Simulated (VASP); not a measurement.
# ZrSi3O8 (Pmm2) in VASP: a series of runs

The runs below take ZrSi3O8 through single point, with r2SCAN, PBE.

Program: VASP 6.6.1. These are calculated values, not measurements. Logs are shortened: lines on timing, memory, paths and dates and some standing lists are left out, and cuts for length are marked.

## 1. The cell of the first run

The structure is orthorhombic, space group Pmm2 (No. 25). The conventional cell has a = 3.470 Å, b = 5.814 Å, c = 5.746 Å, α = 90.00°, β = 90.00°, γ = 90.00°. Within 2.2 Å of Si (site symmetry m) lie 6 O at 1.66 to 2.15 Å. Si (site symmetry mm2) has 6 O at 1.64 to 2.04 Å within 2.2 Å. Zr (site symmetry mm2) has 6 O at 1.89 to 2.41 Å within 2.5 Å. O (site symmetry mm2) has 2 Si at 1.76 Å within 2.3 Å. O (site symmetry m) has 1 Si at 1.64 Å and 1 Zr at 1.89 Å within 2.2 Å. O (site symmetry m) has 3 Si at 1.83 to 2.04 Å within 2.4 Å. O (site symmetry mm2) has 2 Si at 2.01 Å and 2 Zr at 2.02 Å and 5 O at 2.33 to 2.46 Å within 2.7 Å. O (site symmetry mm2) has 2 Si at 1.66 Å within 2.2 Å.

## 2. Single point, r2SCAN

Input file POSCAR:

```
ZrSi3O8
1.0
    3.4697025985      0.0000000000      0.0000000000
    0.0000000000      5.8136635702      0.0000000000
    0.0000000000      0.0000000000      5.7462996755
Si Zr O
3 1 8
Direct
    0.5000000000      0.2525721345      0.5581193514
    0.5000000000      0.7474278655      0.5581193514
    0.0000000000      0.5000000000     -0.0788983838
    0.0000000000      0.0000000000     -0.0220002717
    0.5000000000      0.0000000000      0.3906465164
    0.0000000000      0.2945894841      0.1161757372
    0.0000000000      0.2656605234      0.6569447010
    0.5000000000      0.0000000000      0.7963879298
    0.5000000000      0.5000000000      0.4143612560
    0.0000000000      0.7054105159      0.1161757372
    0.0000000000      0.7343394766      0.6569447010
    0.5000000000      0.5000000000      0.8370233740
```

Input file INCAR.step1:

```
SYSTEM = ZrSi3O8
PREC     = Accurate       ! precision mode
ENCUT    = 520            ! plane-wave cutoff, eV
ISMEAR   = 0              ! smearing method
SIGMA    = 0.01           ! smearing width, eV
LREAL    = .False.        ! projectors in reciprocal space
LASPH    = .True.         ! aspherical terms in the spheres
NELM     = 60             ! most SCF steps
NBANDS   = 48             ! bands
GGA      = PE             ! functional
ALGO     = Normal         ! electronic algorithm
EDIFF    = 1E-4           ! SCF threshold, eV
LWAVE    = .True.         ! write WAVECAR
LCHARG   = .False.        ! write CHGCAR
```

Input file INCAR.step2:

```
SYSTEM = ZrSi3O8
PREC     = Accurate       ! precision mode
ENCUT    = 520            ! plane-wave cutoff, eV
EDIFF    = 1E-6           ! SCF threshold, eV
ISMEAR   = 0              ! smearing method
SIGMA    = 0.01           ! smearing width, eV
LREAL    = .False.        ! projectors in reciprocal space
LASPH    = .True.         ! aspherical terms in the spheres
NELM     = 60             ! most SCF steps
ALGO     = Normal         ! electronic algorithm
ISIF     = 2              ! what is computed and relaxed
LWAVE    = .False.        ! write WAVECAR
LCHARG   = .False.        ! write CHGCAR
METAGGA  = R2SCAN         ! meta-GGA
LMIXTAU  = .True.       
NBANDS   = 48             ! bands
ISTART   = 1
```

Input file KPOINTS:

```
regular mesh
0
Gamma
  8 4 4
  0 0 0
```

Potentials or basis: VASP PAW PBE potentials, release 64 (Si, Zr_sv, O).

Started as:

```bash
> cat potpaw_PBE.64/Si/POTCAR potpaw_PBE.64/Zr_sv/POTCAR potpaw_PBE.64/O/POTCAR > POTCAR
> cp INCAR.step1 INCAR
> mpirun -np 1 vasp_std > vasp.out
> cp INCAR.step2 INCAR
> mpirun -np 1 vasp_std > vasp.out
```

OUTCAR:

```text
SYSTEM = ZrSi3O8
   PREC = Accurate
   ENCUT = 520
   EDIFF = 1E-6
   ISMEAR = 0
   LREAL = .False.
   LASPH = .True.
   NELM = 60
   ISIF = 2
   METAGGA = R2SCAN
   ISTART = 1

 ion  position               nearest neighbor table
   1  0.500  0.253  0.558-   9 1.66   5 1.76   7 1.83   7 1.83   8 2.01  12 2.15   2 2.88   2 2.94
                             3 3.07   3 3.07   4 3.31   4 3.31
   2  0.500  0.747  0.558-   9 1.66   5 1.76  11 1.83  11 1.83   8 2.01  12 2.15   1 2.88   1 2.94
                             3 3.07   3 3.07   4 3.31   4 3.31
   3  0.000  0.500  0.921-   6 1.64  10 1.64  12 1.80  12 1.80   7 2.04  11 2.04   4 2.93   4 2.93
                             1 3.07   1 3.07   2 3.07   2 3.07
   4  0.000  0.000  0.978-   6 1.89  10 1.89   8 2.02   8 2.02  11 2.41   7 2.41   3 2.93   3 2.93
                             1 3.31   1 3.31   2 3.31   2 3.31
   5  0.500  0.000  0.391-   1 1.76   2 1.76
   6  0.000  0.295  0.116-   3 1.64   4 1.89
   7  0.000  0.266  0.657-   1 1.83   1 1.83   3 2.04   4 2.41
   8  0.500  0.000  0.796-   1 2.01   2 2.01   4 2.02   4 2.02
   9  0.500  0.500  0.414-   1 1.66   2 1.66
  10  0.000  0.705  0.116-   3 1.64   4 1.89
  11  0.000  0.734  0.657-   2 1.83   2 1.83   3 2.04   4 2.41
  12  0.500  0.500  0.837-   3 1.80   3 1.80   1 2.15   2 2.15

  LATTYP: Found a simple orthorhombic cell.
 ALAT       =     3.4697025985
 B/A-ratio  =     1.6561360844
 C/A-ratio  =     1.6755509745

  Lattice vectors:

 A1 = (  -3.4697025985,   0.0000000000,   0.0000000000)
 A2 = (   0.0000000000,   0.0000000000,   5.7462996755)
 A3 = (   0.0000000000,   5.8136635702,   0.0000000000)

Analysis of symmetry for initial positions (statically):
=====================================================================
 Subroutine PRICEL returns:
 Original cell was already a primitive cell.

 Routine SETGRP: Setting up the symmetry group for a
 simple orthorhombic supercell.

 Subroutine GETGRP returns: Found  4 space group operations
 (whereof  4 operations were pure point group operations)
 out of a pool of  8 trial point group operations.

The static configuration has the point symmetry C_2v.

Analysis of symmetry for dynamics (positions and initial velocities):
=====================================================================
 Subroutine PRICEL returns:
 Original cell was already a primitive cell.

 Routine SETGRP: Setting up the symmetry group for a
 simple orthorhombic supercell.

 Subroutine GETGRP returns: Found  4 space group operations
 (whereof  4 operations were pure point group operations)
 out of a pool of  8 trial point group operations.

The dynamic configuration has the point symmetry C_2v.

 Subroutine INISYM returns: Found  4 space group operations
 (whereof  4 operations are pure point group operations),
 and found     1 'primitive' translations

----------------------------------------------------------------------------------------

                                     Primitive cell

  volume of cell :     115.9125

  direct lattice vectors                    reciprocal lattice vectors
     3.469702599  0.000000000  0.000000000     0.288209139  0.000000000  0.000000000
     0.000000000  5.813663570  0.000000000     0.000000000  0.172008577  0.000000000
     0.000000000  0.000000000  5.746299676     0.000000000  0.000000000  0.174025035

  length of vectors
     3.469702599  5.813663570  5.746299676     0.288209139  0.172008577  0.174025035

  position of ions in fractional coordinates (direct lattice)
     0.500000000  0.252572134  0.558119351
     0.500000000  0.747427866  0.558119351
     0.000000000  0.500000000  0.921101616
     0.000000000  0.000000000  0.977999728
     0.500000000  0.000000000  0.390646516
     0.000000000  0.294589484  0.116175737
     0.000000000  0.265660523  0.656944701
     0.500000000  0.000000000  0.796387930
     0.500000000  0.500000000  0.414361256
     0.000000000  0.705410516  0.116175737
     0.000000000  0.734339477  0.656944701
     0.500000000  0.500000000  0.837023374

  ion indices of the primitive-cell ions
   primitive index   ion index
                 1           1
                 2           2
                 3           3
                 4           4
                 5           5
                 6           6
                 7           7
                 8           8
                 9           9
                10          10
                11          11
                12          12

----------------------------------------------------------------------------------------

 KPOINTS: regular mesh

Automatic generation of k-mesh.
 Grid dimensions read from file:
 generate k-points for:    8    4    4

 Generating k-lattice:

  Cartesian coordinates                     Fractional coordinates (reciprocal lattice)
     0.036026142  0.000000000  0.000000000     0.125000000  0.000000000  0.000000000
[... 41 lines left out ...]
   LASPH  =      T    aspherical Exc in radial PAW
   ENCUT  =  520.0 eV  38.22 Ry    6.18 a.u.   6.45 10.81 10.68*2*pi/ulx,y,z
   NELM   =     60;   NELMIN=  2; NELMDL=  0     # of ELM steps
   EDIFF  = 0.1E-05   stopping-criterion for ELM
   LREAL  =      F    real-space projection
   EDIFFG = 0.1E-04   stopping-criterion for IOM
   NSW    =      0    number of steps for IOM
   IBRION =     -1    ionic relax: 0-MD 1-quasi-New 2-CG
   NFREE  =      0    steps in history (QN), initial steepest desc. (CG)
   ISIF   =      2    stress and relaxation
   ISYM   =      2    0-nonsym 1-usesym 2-fastsym
   POTIM  = 0.5000    time-step for ionic-motion
   TEBEG  =    0.0;   TEEND  =   0.0 temperature during run
   PSTRESS=    0.0 pullay stress
   NELECT =      72.0000    total number of electrons
   NUPDOWN=      -1.0000    fix difference up-down
   EMIN   =  10.00;   EMAX   =-10.00  energy-range for DOS
   EFERMI =   0.00;   METHOD = LEGACY
   ISMEAR =     0;   SIGMA  =   0.01  broadening in eV -4-tet -1-fermi 0-gaus
   EFERMI_NEDOS =   21; number of points for ismear=-14 and -15
   IALGO  =     38    algorithm
   IMIX   =      4    mixing-type and parameters
     AMIX     =   0.40;   BMIX     =  1.00
     AMIX_MAG =   1.60;   BMIX_MAG =  1.00
  volume/ion in A,a.u.               =       9.66        65.18
  Fermi-wavevector in a.u.,A,eV,Ry     =   1.396826  2.639618 26.546624  1.951122
  Thomas-Fermi vector in A             =   2.520142
   LORBIT       =      0    0 simple, 1 ext, 2 COOP (PROOUT), +10 PAW based schemes
   METAGGA = R2SCAN    functional components
   LHFCALC =     F    Hartree Fock is set to
   AEXX    =    0.0000 exact exchange contribution
   IVDW    =     0    specifies the selected vdW correction
   LEPSILON=     F    determine dielectric tensor
   LRPA    =     F    only Hartree local field effects (RPA)
 non-spin polarized calculation
 Gauss-broadening in eV      SIGMA  =   0.01
  energy-cutoff  :      520.00
  volume of cell :      115.91
 maximum number of plane-waves:      3144
 NGX is ok and might be reduce to    28
   NGX = 13   NGY = 21   NGZ = 21

 number of electron      71.9999986 magnetization

 Free energy of the ion-electron system (eV)
  ---------------------------------------------------
  ext. energy  EPLUGINS =         0.00000000
  ---------------------------------------------------
  free energy    TOTEN  =      -129.65552966 eV

  energy without entropy =     -129.65552966  energy(sigma->0) =     -129.65552966

 E-fermi :   5.5429     XC(G=0): -11.9838

 val. band max:        5.4656476634   @ k =   0.5000   0.0000   0.5000
 cond. band min:       9.8595704877   @ k =   0.0000   0.0000   0.0000
 fundamental gap:      4.3939228243
 Fermi energy:         5.5429147134

 k-point     1 :       0.0000    0.0000    0.0000
  band No.  band energies     occupation
      1     -43.1997      2.00000
      2     -21.3267      2.00000
      3     -21.0288      2.00000
      4     -20.6579      2.00000
      5     -16.3132      2.00000
      6     -14.4291      2.00000
[... 40 lines left out ...]
     47      16.5248      0.00000
     48      16.7409      0.00000
[... 1171 lines left out ...]
     47      16.9030      0.00000
     48      17.3978      0.00000

 [... further k-points ...]

------------------------ aborting loop because EDIFF is reached ----------------------------------------

  FORCE on cell =-STRESS in cart. coord.  units (eV):
  Direction    XX          YY          ZZ          XY          YZ          ZX
  --------------------------------------------------------------------------------------
  -------------------------------------------------------------------------------------
  Total        0.1603640      0.8527502      0.1826343      0.0000000      0.0000000      0.0000000
  in kB        2.2165980     11.7869656      2.5244249      0.0000000      0.0000000      0.0000000
  external PRESSURE =       5.5093295 kB  Pullay stress =       0.0000000 kB

 VOLUME and BASIS-vectors are now :
 -----------------------------------------------------------------------------
  energy-cutoff  :      520.00
  volume of cell :      115.91
      direct lattice vectors                 reciprocal lattice vectors
     3.469702599  0.000000000  0.000000000     0.288209139  0.000000000  0.000000000
     0.000000000  5.813663570  0.000000000     0.000000000  0.172008577  0.000000000
     0.000000000  0.000000000  5.746299676     0.000000000  0.000000000  0.174025035

 POSITION                                       TOTAL-FORCE (eV/Angst)
 -----------------------------------------------------------------------------------
      1.73485      1.46837      3.20712        -0.000000     -0.030302     -0.038279
      1.73485      4.34529      3.20712        -0.000000      0.030302     -0.038279
      0.00000      2.90683      5.29293        -0.000000     -0.000000     -0.050976
      0.00000      0.00000      5.61988        -0.000000     -0.000000     -0.000137
      1.73485      0.00000      2.24477        -0.000000     -0.000000     -0.010980
      0.00000      1.71264      0.66758        -0.000000      0.007371      0.089053
      0.00000      1.54446      3.77500         0.000000      0.003521      0.019462
      1.73485      0.00000      4.57628        -0.000000     -0.000000     -0.032035
      1.73485      2.90683      2.38104        -0.000000     -0.000000     -0.027436
      0.00000      4.10102      0.66758        -0.000000     -0.007371      0.089053
      0.00000      4.26920      3.77500         0.000000     -0.003521      0.019462
      1.73485      2.90683      4.80979        -0.000000     -0.000000     -0.018909
 -----------------------------------------------------------------------------------
    total drift:                                0.000000      0.000000      0.002709

  FREE ENERGIE OF THE ION-ELECTRON SYSTEM (eV)
  ---------------------------------------------------
  free  energy   TOTEN  =      -129.6555296618 eV

  energy  without entropy=     -129.6555296618  energy(sigma->0) =     -129.65552966
```

Run time: 7.2 min. Hardware: 1 thread of Intel Xeon 6975P-C (Granite Rapids), shared host; peak memory 0.38 GiB.

Results:

* Free energy: -129.6555 eV
* Pressure: 0.6 GPa
* Largest force: 0.089 eV/Å
* Band gap on the k mesh: 4.39 eV, indirect (least direct gap 4.48 eV)

Forces in eV/Å, atoms in the order of the input:
```
Si   0.000 -0.030 -0.038
Si   0.000  0.030 -0.038
Si   0.000  0.000 -0.051
Zr   0.000  0.000  0.000
O    0.000  0.000 -0.011
O    0.000  0.007  0.089
O    0.000  0.004  0.019
O    0.000  0.000 -0.032
O    0.000  0.000 -0.027
O    0.000 -0.007  0.089
O    0.000 -0.004  0.019
O    0.000  0.000 -0.019
```

Caveat: the PAW data sets were made with another functional, which shifts forces and pressure a little. r2SCAN opens gaps a little over a GGA but as a rule still falls short of measured ones.

## 3. Single point, PBE

Input file INCAR:

```
SYSTEM = ZrSi3O8
  PREC = Accurate
  ENCUT = 520
  EDIFF = 1E-6
  ISMEAR = -1
  SIGMA = 0.02
  LREAL = .False.
  LASPH = .True.
  NELM = 60
  ALGO = Normal
  ISIF = 2
  LWAVE = .False.
  LCHARG = .False.
  GGA = PE
  NBANDS = 48
```

KPOINTS is that of step 2.

Input file POSCAR:

```
ZrSi3O8
1.0
    3.4697074480      0.0000000000      0.0000000000
    0.0000000000      5.8136632076      0.0000000000
    0.0000000000      0.0000000000      5.7462971514
Si Zr O
3 1 8
Direct
    0.0000000000      0.7474277014      0.0581196556
    0.0000000000      0.2525722986      0.0581196556
    0.5000000000      0.5000000000      0.4211005706
    0.5000000000      0.0000000000      0.4779998060
    0.5000000000      0.7054102076      0.6161755632
    0.5000000000      0.7343392911      0.1569449891
    0.0000000000      0.0000000000      0.2963885482
    0.0000000000      0.0000000000      0.8906466324
    0.5000000000      0.2945897924      0.6161755632
    0.5000000000      0.2656607089      0.1569449891
    0.0000000000      0.5000000000      0.3370228849
    0.0000000000      0.5000000000      0.9143611419
```

Potentials or basis: VASP PAW PBE potentials, release 64 (Si, Zr_sv, O).

Started as:

```bash
> cat potpaw_PBE.64/Si/POTCAR potpaw_PBE.64/Zr_sv/POTCAR potpaw_PBE.64/O/POTCAR > POTCAR
> mpirun -np 1 vasp_std > vasp.out
```

Run time: 4.1 min. Hardware: 1 thread of Oxide Virtual Turin-like, shared host; peak memory 0.32 GiB.

The run converged. Its results:

| Property | Result |
| --- | --- |
| Free energy | -94.2683 eV |
| Pressure | 7.3 GPa |
| Largest force | 0.474 eV/Å |
| Band gap on the k mesh | 3.70 eV, indirect (least direct gap 3.79 eV) |

Forces in eV/Å, atoms in the order of the input:
```
Si   0.000  0.076  0.107
Si   0.000 -0.076  0.107
Si   0.000  0.000 -0.352
Zr   0.000  0.000 -0.075
O    0.000  0.118  0.458
O    0.000  0.030  0.026
O    0.000  0.000  0.057
O    0.000  0.000 -0.335
O    0.000 -0.118  0.458
O    0.000 -0.030  0.026
O    0.000  0.000 -0.003
O    0.000  0.000 -0.474
```

Stress tensor (GPa, compression positive):
```
7.05 0.00 0.00
0.00 8.09 0.00
0.00 0.00 6.84
```

Levels at points of the mesh, in eV from the valence-band top:
```tsv
k point	band 34	band 35	band 36	band 37	band 38	band 39
(0.00, 0.00, 0.00)	-0.53	-0.29	-0.09	3.70	4.61	5.64
(0.50, 0.00, 0.00)	-0.80	-0.47	-0.14	4.64	5.20	5.62
(0.00, 0.50, 0.00)	-0.80	-0.72	-0.07	4.81	5.46	6.03
(0.50, 0.50, 0.00)	-0.90	-0.77	-0.24	4.81	5.22	5.41
(0.00, 0.00, 0.50)	-0.74	-0.42	-0.15	4.19	5.33	5.72
(0.50, 0.00, 0.50)	-0.15	-0.14	0.00	4.96	5.13	5.59
(0.00, 0.50, 0.50)	-0.69	-0.65	-0.63	4.84	5.43	6.08
(0.50, 0.50, 0.50)	-0.62	-0.29	-0.09	5.04	5.28	5.36
```

A k mesh can miss the band edges.

## 4. Single point, r2SCAN

POSCAR is that of step 3.

Input file INCAR.step1:

```
PREC = Accurate
ENCUT = 520
ISMEAR = 0
SIGMA = 0.01
LREAL = False
LASPH = True
NELM = 80
NBANDS = 48
GGA = PE
ALGO = Normal
EDIFF = 1E-4
LWAVE = True
LCHARG = False
```

Input file INCAR.step2:

```
PREC = Accurate
ENCUT = 520
EDIFF = 1E-6
ISMEAR = 0
SIGMA = 0.01
LREAL = False
LASPH = True
NELM = 80
ALGO = Normal
ISIF = 2
LWAVE = False
LCHARG = True
METAGGA = R2SCAN
LMIXTAU = True
LELF = True
LVHAR = True
NBANDS = 48
ISTART = 1
```

Input file KPOINTS:

```
regular mesh
0
Gamma
  8 4 4
```

Started as:

```bash
> cat potpaw_PBE.64/Si/POTCAR potpaw_PBE.64/Zr_sv/POTCAR potpaw_PBE.64/O/POTCAR > POTCAR
> cp INCAR.step1 INCAR
> mpirun -np 1 vasp_std > vasp.out
> cp INCAR.step2 INCAR
> mpirun -np 1 vasp_std > vasp.out
```

Wall time 16 min (1 thread of Oxide Virtual Turin-like, shared host); peak memory 0.36 GiB.

The run converged. Its results:

| Item | Value |
| --- | --- |
| Free energy | -129.6555 eV |
| Pressure | 0.6 GPa |
| Largest force | 0.089 eV/Å |
| Band gap on the k mesh | 4.39 eV, indirect (least direct gap 4.48 eV) |

Forces on the atoms (eV/Å):
```
Si   0.000  0.030 -0.038
Si   0.000 -0.030 -0.038
Si   0.000  0.000 -0.051
Zr   0.000  0.000  0.000
O    0.000 -0.007  0.089
O    0.000 -0.004  0.019
O    0.000  0.000 -0.032
O    0.000  0.000 -0.011
O    0.000  0.007  0.089
O    0.000  0.004  0.019
O    0.000  0.000 -0.019
O    0.000  0.000 -0.027
```

Stress tensor (GPa, compression positive):
```
0.22 0.00 0.00
0.00 1.18 0.00
0.00 0.00 0.25
```

Levels at points of the mesh, in eV from the valence-band top:
| k point | band 34 | band 35 | band 36 | band 37 | band 38 | band 39 |
| --- | --- | --- | --- | --- | --- | --- |
| (0.00, 0.00, 0.00) | -0.53 | -0.30 | -0.09 | 4.39 | 5.28 | 6.18 |
| (0.50, 0.00, 0.00) | -0.83 | -0.49 | -0.14 | 5.16 | 5.71 | 6.15 |
| (0.00, 0.50, 0.00) | -0.80 | -0.72 | -0.08 | 5.40 | 5.99 | 6.72 |
| (0.50, 0.50, 0.00) | -0.92 | -0.78 | -0.23 | 5.31 | 5.76 | 5.91 |
| (0.00, 0.00, 0.50) | -0.80 | -0.42 | -0.15 | 4.84 | 6.04 | 6.25 |
| (0.50, 0.00, 0.50) | -0.14 | -0.13 | 0.00 | 5.46 | 5.64 | 6.13 |
| (0.00, 0.50, 0.50) | -0.70 | -0.66 | -0.65 | 5.43 | 5.96 | 6.91 |
| (0.50, 0.50, 0.50) | -0.64 | -0.28 | -0.09 | 5.54 | 5.79 | 5.89 |

Caveat: the PAW data sets were made with another functional, which shifts forces and pressure a little.
